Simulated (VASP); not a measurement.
Crystal: GeS.

```
Ge S
1.0
    10.65632    0.00000    0.00000
     0.00000    3.67938    0.00000
     0.00000    0.00000    4.35809
Ge S
4 4
Direct
  0.12445 0.25000 0.13524
  0.37555 0.75000 0.63524
  0.62445 0.25000 0.36476
  0.87555 0.75000 0.86476
  0.84939 0.25000 0.49492
  0.65061 0.75000 0.99492
  0.34939 0.25000 0.00508
  0.15061 0.75000 0.50508
```

| Quantity | Value |
| --- | --- |
| Program | VASP 6.6.1 |
| Task | relaxation of cell and atoms |
| Functional | LDA |
| Potentials or basis | VASP PAW LDA potentials, release 64 (Ge_d, S) |
| Cutoff | 500 eV |
| k mesh | 4 × 8 × 6 |
| Occupations | gaussian, width 0.02 eV |
| Spin | no spin polarisation |

At the start: pressure -4.3 GPa; volume 21.36 Å³/atom.

Problem. How do energy, volume and symmetry change on relaxing?

Solution. Over 30 steps the energy falls by 31.1 meV/atom and the volume is 18.97 Å³/atom (-11.2 %); space group Pnma (No. 62, to 0.1 Å) before and after.

Step by step:
```tsv
step	energy change (eV)	largest force (eV/Å)	pressure (GPa)	volume (Å³)
1	0.0000	0.1652	-4.28	170.87
2	-0.1292	0.5474	1.47	157.14
3	-0.1484	0.3492	-0.21	160.58
4	-0.1779	0.2699	-0.19	158.85
5	-0.2171	0.0983	0.19	153.71
6	-0.2364	0.0601	-0.21	153.36
7	-0.2437	0.0784	-0.60	152.95
8	-0.2412	0.1065	0.92	149.82
9	-0.2474	0.0247	0.03	151.59
10	-0.2474	0.0238	0.06	151.56
11	-0.2477	0.0163	0.01	151.68
12	-0.2477	0.0149	-0.03	151.79
13	-0.2480	0.0167	-0.01	151.78
14	-0.2481	0.0213	0.01	151.77
15	-0.2480	0.0303	0.03	151.76
16	-0.2481	0.0244	0.01	151.77
17	-0.2483	0.0164	-0.04	151.80
18	-0.2484	0.0146	-0.07	151.84
19	-0.2484	0.0298	-0.09	151.91
20	-0.2484	0.0212	-0.04	151.87
21	-0.2486	0.0196	0.05	151.72
22	-0.2487	0.0195	0.06	151.67
23	-0.2487	0.0202	0.13	151.57
24	-0.2488	0.0179	0.09	151.59
25	-0.2489	0.0112	0.03	151.64
26	-0.2490	0.0040	0.02	151.75
27	-0.2490	0.0039	0.06	151.71
28	-0.2490	0.0032	0.01	151.72
29	-0.2490	0.0036	0.03	151.71
30	-0.2490	0.0025	0.00	151.75
```

Final structure:
```
CELL_PARAMETERS angstrom
10.18676 0.00000 0.00000
0.00000 3.63823 0.00000
0.00000 0.00000 4.09441
ATOMIC_POSITIONS crystal
Ge 0.11841 0.25000 0.11881
Ge 0.38159 0.75000 0.61881
Ge 0.61841 0.25000 0.38119
Ge 0.88159 0.75000 0.88119
S 0.85300 0.25000 0.49316
S 0.64700 0.75000 0.99316
S 0.35300 0.25000 0.00684
S 0.14700 0.75000 0.50684
```

Timing: the LDA cell relaxation behind this (8 atoms in its input) took 2.7 h (wall time) on one MPI rank of virtual AMD Turin. The command was `mpirun -np 1 vasp_std > vasp.out`. The host was shared, so the time is rough.
